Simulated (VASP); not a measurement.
Si3B5, 8 atoms in the cell. The structure is hexagonal, space group P6/mmm (No. 191). The conventional cell has a = 5.440 Å, b = 5.440 Å, c = 4.719 Å, α = 90.00°, β = 90.00°, γ = 120.00°. Si (site symmetry mmm) has 6 B at 2.36 to 2.83 Å and 4 Si at 2.72 Å within 3.1 Å. B (site symmetry mmm) has 2 B at 1.57 Å within 2.1 Å. B (site symmetry -6m2) has 3 B at 1.57 Å within 2.1 Å. The cell was generated, and may not be a known phase.

| Property | Result |
| --- | --- |
| Program | VASP 6.6.1 |
| Task | single point |
| Functional | PBE |
| Potentials or basis | VASP PAW PBE potentials, release 64 (Si, B) |
| Cutoff | 500 eV |
| k mesh | 4 × 4 × 3 |
| Occupations | gaussian, width 0.2 eV |
| Spin | no spin polarisation |
| Dipole correction | no |
| Further INCAR settings | ALGO = Normal; EDIFF = 1e-06; NBANDS = 24 |

Potentials or basis: VASP PAW PBE potentials, release 64 (Si, B).

Command:

```sh
$ cat potpaw_PBE.64/Si/POTCAR potpaw_PBE.64/B/POTCAR > POTCAR
$ mpirun -np 1 vasp_std > vasp.out
```

Hardware: 1 thread of Intel Xeon 8481C, on a shared host.

Estimate the wall time of this run.

Wall time 24 s on 1 thread of Intel Xeon 8481C (shared host), peak memory 0.22 GiB. Counts: scf iterations 15, k points 8.
